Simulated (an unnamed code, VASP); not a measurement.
**ZnSe in VASP and in the unnamed code**

```
CELL_PARAMETERS angstrom
4.05363 0.00000 0.00000
0.00000 5.73270 0.00000
0.00000 0.00000 22.08040
ATOMIC_POSITIONS crystal
Zn 0.00000 0.87500 0.36231
Zn 0.50000 0.37500 0.45410
Zn 0.00000 0.87500 0.54590
Zn 0.50000 0.37500 0.63769
Se 0.50000 0.62500 0.36231
Se 0.00000 0.12500 0.45410
Se 0.50000 0.62500 0.54590
Se 0.00000 0.12500 0.63769
```

Alike in both runs: task single point; functional PBE; k mesh 6 × 5 × 1; occupations fermi-dirac, width 0.02 eV; no spin polarisation.

|  | VASP | unnamed code |
| --- | --- | --- |
| version | VASP 6.6.1 | unnamed code |
| potentials or method | VASP PAW PBE potentials, release 64 (Zn, Se), cutoff 520 eV | all-electron LAPW, scalar-relativistic |

VASP gave:

| Property | Result |
| --- | --- |
| gap on the k mesh at the Fermi level (eV) | 1.10 |
| rms of the force components (eV/Å) | 0.520 |

Question: Estimate the unnamed code's values.

Answer: gap on the k mesh at the Fermi level (eV): 1.11; rms of the force components (eV/Å): 0.520.

The unnamed code ran all-electron here, and VASP with PAW potentials.

How long it took:

- unnamed code: 146 s of wall time on 3 threads of an Intel Xeon Platinum 8488C (Sapphire Rapids), started by `dft run input.yaml --threads 3 --pin off --max-ram 8192MiB --backend cpu --events-out ev --progress --plain --runs-dir out`.

Each run was timed once on a shared host, so it is rough. A time includes anything else that the run computed. The unnamed code was a development build.
